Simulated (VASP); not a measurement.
# Cs6Ga17 (a cell with a defect) in VASP: further runs, part 2 of 3

VASP 6.6.1. The steps go on from the part before.

## Step 3: Single point, LDA

INCAR

```
SYSTEM = Cs6Ga17
ALGO     = Normal         ! electronic algorithm
EDIFF    = 1E-6           ! SCF threshold, eV
ENCUT    = 400            ! plane-wave cutoff, eV
GGA      = CA             ! functional
GGA_COMPAT= .FALSE.      
ISIF     = 2              ! what is computed and relaxed
ISMEAR   = 0              ! smearing method
LASPH    = .TRUE.         ! aspherical terms in the spheres
LCHARG   = .FALSE.        ! write CHGCAR
LREAL    = .FALSE.        ! projectors in reciprocal space
LWAVE    = .FALSE.        ! write WAVECAR
NBANDS   = 154            ! bands
NELM     = 120            ! most SCF steps
PREC     = Accurate       ! precision mode
SIGMA    = 0.1            ! smearing width, eV
```

KPOINTS

```
k-points
0
G
  3 3 2
  0 0 0
```

POSCAR

```
Cs6Ga17
1.0
   -3.1617689300      3.1617689300      7.8285062400
    3.1617689300     -3.1617689300      7.8285062400
    6.3235378600      6.3235378600    -15.6570124800
Cs Ga
6 17
Direct
    0.0026376060      0.0030174567      0.0014015888
    0.3728352168      0.8729190417      0.2492374577
    0.1215163007      0.6357411021      0.2483511659
    0.0061310088      0.0023479999      0.5038295129
    0.3730711955      0.8569655072      0.7444568380
    0.1426405704      0.6279083221      0.7552776003
    0.5936047293      0.3219152039      0.3439701870
    0.6720945561      0.3813089167      0.1425543770
    0.0737953794      0.3823006882      0.3510312659
    0.5086056461      0.4948351901      0.0013182494
    0.7878855879      0.5717994301      0.3955723134
    0.4392710155      0.2267665552      0.1124875055
    0.7644940111      0.9890594413      0.0965661966
   -0.0888439868      0.1628711188      0.3390858167
    0.6140475438      0.3083514220      0.8488431032
    0.6978041866      0.3813308699      0.6532457924
    0.6152957297      0.9120998355      0.6520112778
    0.0944020053      0.3768287164      0.8465851108
    0.4884215783      0.4983503557      0.4975131911
    0.7760517507      0.5583712322      0.8915903763
    0.4278715297      0.2158476548      0.5995244409
    0.7767918811      0.9793150617      0.6030579059
    0.0161121435      0.2208492746      0.8943941865
```

Potentials or basis: VASP PAW LDA potentials, release 64 (Cs_sv, Ga_d).

Run with:

```
cat potpaw_LDA.64/Cs_sv/POTCAR potpaw_LDA.64/Ga_d/POTCAR > POTCAR
mpirun -np 1 vasp_std > vasp.out
```

OUTCAR:

```text
SYSTEM = Cs6Ga17
   EDIFF = 1E-6
   ENCUT = 400
   GGA = CA
   ISIF = 2
   ISMEAR = 0
   LASPH = .TRUE.
   LREAL = .FALSE.
   NELM = 120
   PREC = Accurate

 ion  position               nearest neighbor table
   1  0.003  0.003  0.001-
   2  0.373  0.873  0.249-
   3  0.122  0.636  0.248-
   4  0.006  0.002  0.504-
   5  0.373  0.857  0.744-
   6  0.143  0.628  0.755-
   7  0.594  0.322  0.344-  14 2.51  19 2.62  12 2.67  11 2.72
   8  0.672  0.381  0.143-  10 2.54   9 2.59  12 2.60  13 2.74  11 2.77
   9  0.074  0.382  0.351-   8 2.59  11 2.61  19 2.64  13 2.76  14 2.82
  10  0.509  0.495  0.001-   8 2.54  15 2.58  18 2.59
  11  0.788  0.572  0.396-   9 2.61  22 2.64   7 2.72  12 2.72   8 2.77  14 2.78
  12  0.439  0.227  0.112-   8 2.60   7 2.67  13 2.69  23 2.70  11 2.72
  13  0.764  0.989  0.097-  14 2.53  12 2.69  20 2.70   8 2.74   9 2.76
  14  0.911  0.163  0.339-   7 2.51  13 2.53  11 2.78   9 2.82
  15  0.614  0.308  0.849-  17 2.50  10 2.58  20 2.61  23 2.83  21 2.85
  16  0.698  0.381  0.653-  18 2.49  19 2.65  21 2.65  20 2.78  22 2.80
  17  0.615  0.912  0.652-  15 2.50  19 2.62  22 2.63  23 2.82  21 2.84
  18  0.094  0.377  0.847-  16 2.49  10 2.59  23 2.64  22 2.84  20 2.88
  19  0.488  0.498  0.498-  17 2.62   7 2.62   9 2.64  16 2.65
  20  0.776  0.558  0.892-  15 2.61  13 2.70  23 2.71  21 2.74  16 2.78  18 2.88
  21  0.428  0.216  0.600-  16 2.65  20 2.74  22 2.74  17 2.84  15 2.85
  22  0.777  0.979  0.603-  17 2.63  11 2.64  23 2.72  21 2.74  16 2.80  18 2.84
  23  0.016  0.221  0.894-  18 2.64  12 2.70  20 2.71  22 2.72  17 2.82  15 2.83

  LATTYP: Found a base centered orthorhombic cell.
 ALAT       =     8.9428330038
 B/A-ratio  =     1.7507888690
 C/A-ratio  =     1.0000000000

  Lattice vectors:

 A1 = (   3.1617689300,  -3.1617689300,  -7.8285062400)
 A2 = (   3.1617689300,  -3.1617689300,   7.8285062400)
 A3 = (  -6.3235378600,  -6.3235378600,   0.0000000000)

[... 197 lines left out ...]
  Fermi-wavevector in a.u.,A,eV,Ry     =   1.244446  2.351662 21.070602  1.548646
  Thomas-Fermi vector in A             =   2.378712
   LORBIT       =      0    0 simple, 1 ext, 2 COOP (PROOUT), +10 PAW based schemes
   GGA     = CA    functional components
   LHFCALC =     F    Hartree Fock is set to
   AEXX    =    0.0000 exact exchange contribution
   IVDW    =     0    specifies the selected vdW correction
   LEPSILON=     F    determine dielectric tensor
   LRPA    =     F    only Hartree local field effects (RPA)
 non-spin polarized calculation
 Gauss-broadening in eV      SIGMA  =   0.10
  energy-cutoff  :      400.00
  volume of cell :      626.08
 maximum number of plane-waves:     11427
   NGX = 29   NGY = 29   NGZ = 59

 number of electron     274.9999989 magnetization

 Free energy of the ion-electron system (eV)
  ---------------------------------------------------
  ext. energy  EPLUGINS =         0.00000000
  ---------------------------------------------------
  free energy    TOTEN  =       -70.57927303 eV

  energy without entropy =      -70.54105252  energy(sigma->0) =      -70.56016278

 E-fermi :   3.6038     XC(G=0):  -9.7340

 val. band max:        3.5913167957   @ k =   0.3333   0.3333  -0.0000
 cond. band min:       3.6333207977   @ k =   0.3333   0.0000  -0.0000
 fundamental gap:      0.0420040020
 Fermi energy:         3.6038398225

 k-point     1 :       0.0000    0.0000    0.0000
  band No.  band energies     occupation
      1     -19.1048      2.00000
      2     -18.9951      2.00000
      3     -18.9442      2.00000
      4     -18.8747      2.00000
      5     -18.8455      2.00000
      6     -18.7684      2.00000
[... 1509 lines left out ...]
    148       5.7401      0.00000
    149       5.8220      0.00000
 [bands above 149 left out]

------------------------ aborting loop because EDIFF is reached ----------------------------------------

  FORCE on cell =-STRESS in cart. coord.  units (eV):
  Direction    XX          YY          ZZ          XY          YZ          ZX
  --------------------------------------------------------------------------------------
  -------------------------------------------------------------------------------------
  Total      -10.2680552     -8.0509858    -11.0260350     -0.3342346     -0.3287042      2.4252752
  in kB      -26.2766281    -20.6030017    -28.2163482     -0.8553283     -0.8411756      6.2064385
  external PRESSURE =     -25.0319927 kB  Pullay stress =       0.0000000 kB

 VOLUME and BASIS-vectors are now :
 -----------------------------------------------------------------------------
  energy-cutoff  :      400.00
  volume of cell :      626.08
      direct lattice vectors                 reciprocal lattice vectors
    -3.161768930  3.161768930  7.828506240     0.000000000  0.158139324  0.063869145
     3.161768930 -3.161768930  7.828506240     0.158139324  0.000000000  0.063869145
     6.323537860  6.323537860-15.657012480     0.079069662  0.079069662  0.000000000

 POSITION                                       TOTAL-FORCE (eV/Angst)
 -----------------------------------------------------------------------------------
      0.01006      0.00766      0.02233        -0.018104     -0.017323     -0.023165
      3.15721     -0.00509      5.85008         0.000744     -0.020488     -0.034828
      3.19632     -0.05540      2.03976        -0.016147     -0.027810     -0.040790
      3.17402      3.19795     -7.82209         0.012969     -0.020061     -0.008910
      6.23756      3.17764     -2.02662        -0.008604     -0.020522     -0.023813
      6.31033      3.24172     -5.79314         0.000965     -0.028487     -0.016641
[... 15 lines left out ...]
      4.45379      3.17313      4.30561        -0.000948     -0.035868     -0.015032
      6.30307      5.00840    -12.14849        -0.002683      0.011529     -0.014417
 -----------------------------------------------------------------------------------
    total drift:                                0.000711     -0.000564      0.002917

  FREE ENERGIE OF THE ION-ELECTRON SYSTEM (eV)
  ---------------------------------------------------
  free  energy   TOTEN  =       -70.5792730323 eV

  energy  without entropy=      -70.5410525206  energy(sigma->0) =      -70.56016278
```

OSZICAR:

```text
N       E                     dE             d eps       ncg     rms          rms(c)
DAV:   1     0.327626311607E+04    0.32763E+04   -0.10161E+05  3112   0.236E+03
DAV:   2     0.725477064193E+03   -0.25508E+04   -0.24972E+04  3160   0.674E+02
DAV:   3     0.229554681877E+02   -0.70252E+03   -0.66964E+03  3640   0.228E+02
DAV:   4    -0.677567359821E+02   -0.90712E+02   -0.88778E+02  3768   0.753E+01
DAV:   5    -0.729037846805E+02   -0.51470E+01   -0.51110E+01  3784   0.193E+01    0.598E+00
DAV:   6    -0.710894302866E+02    0.18144E+01   -0.38329E+00  3752   0.105E+01    0.317E+00
DAV:   7    -0.705547377683E+02    0.53469E+00   -0.35788E+00  3696   0.132E+01    0.106E+00
DAV:   8    -0.705795651703E+02   -0.24827E-01   -0.81830E-01  3520   0.849E+00    0.668E-01
DAV:   9    -0.705782574710E+02    0.13077E-02   -0.16968E-01  3752   0.260E+00    0.235E-01
DAV:  10    -0.705787300710E+02   -0.47260E-03   -0.31587E-02  3504   0.210E+00    0.120E-01
DAV:  11    -0.705788530894E+02   -0.12302E-03   -0.73679E-03  3688   0.122E+00    0.518E-02
DAV:  12    -0.705792085694E+02   -0.35548E-03   -0.44647E-03  5304   0.372E-01    0.221E-02
DAV:  13    -0.705792702667E+02   -0.61697E-04   -0.77618E-04  3496   0.168E-01    0.142E-02
DAV:  14    -0.705792692228E+02    0.10439E-05   -0.99546E-05  3512   0.131E-01    0.603E-03
DAV:  15    -0.705792710333E+02   -0.18106E-05   -0.38146E-05  4608   0.509E-02    0.333E-03
DAV:  16    -0.705792730041E+02   -0.19708E-05   -0.25448E-05  2888   0.280E-02    0.271E-03
DAV:  17    -0.705792730323E+02   -0.28136E-07   -0.40643E-06  2800   0.226E-02
   1 F= -.70579273E+02 E0= -.70560163E+02  d E =-.382205E-01
```

stdout:

```text
POSCAR found type information on POSCAR CsGa
 POSCAR found :  2 types and      23 ions
 scaLAPACK will be used
 -----------------------------------------------------------------------------
|                                                                             |
|                                                                             |
|     You have a (more or less) 'large supercell' and for larger cells it     |
[... 26 lines left out ...]
 -----------------------------------------------------------------------------

 POSCAR, INCAR and KPOINTS ok, starting setup
 FFT: planning ... GRIDC
 FFT: planning ... GRID_SOFT
 FFT: planning ... GRID
 WAVECAR not read
 entering main loop
```

It took 18 min on 1 thread of Intel Xeon 6975P-C (Granite Rapids), shared host; peak memory 0.84 GiB.

What came out:

```yaml
Free_energy: -70.5793 eV
Pressure: -2.5 GPa
Largest_force: 0.676 eV/Å
Band_gap_on_the_k_mesh: zero (an odd number of electrons rules out a gap without spin polarisation)
```

Forces on the atoms (eV/Å):
```
Cs  -0.018 -0.017 -0.023
Cs   0.001 -0.020 -0.035
Cs  -0.016 -0.028 -0.041
Cs   0.013 -0.020 -0.009
Cs  -0.009 -0.021 -0.024
Cs   0.001 -0.028 -0.017
Ga  -0.086 -0.020 -0.006
Ga   0.001  0.008  0.029
Ga   0.004  0.009  0.042
Ga  -0.034 -0.029 -0.041
Ga   0.024 -0.049  0.030
Ga  -0.033 -0.003 -0.048
Ga   0.001 -0.051 -0.068
Ga   0.274  0.510  0.348
Ga  -0.024 -0.045 -0.031
Ga  -0.013 -0.037 -0.021
Ga  -0.018 -0.036 -0.025
Ga  -0.015 -0.003 -0.011
Ga  -0.058  0.012  0.026
Ga   0.013 -0.039 -0.031
Ga  -0.005 -0.068 -0.015
Ga  -0.001 -0.036 -0.015
Ga  -0.003  0.012 -0.014
```

Caveat: spin-orbit coupling is left out, which moves the levels of the heavy elements.

[end of part 2 of 3]

The gap in the log of VASP goes by the Fermi energy; the results here count the filled bands.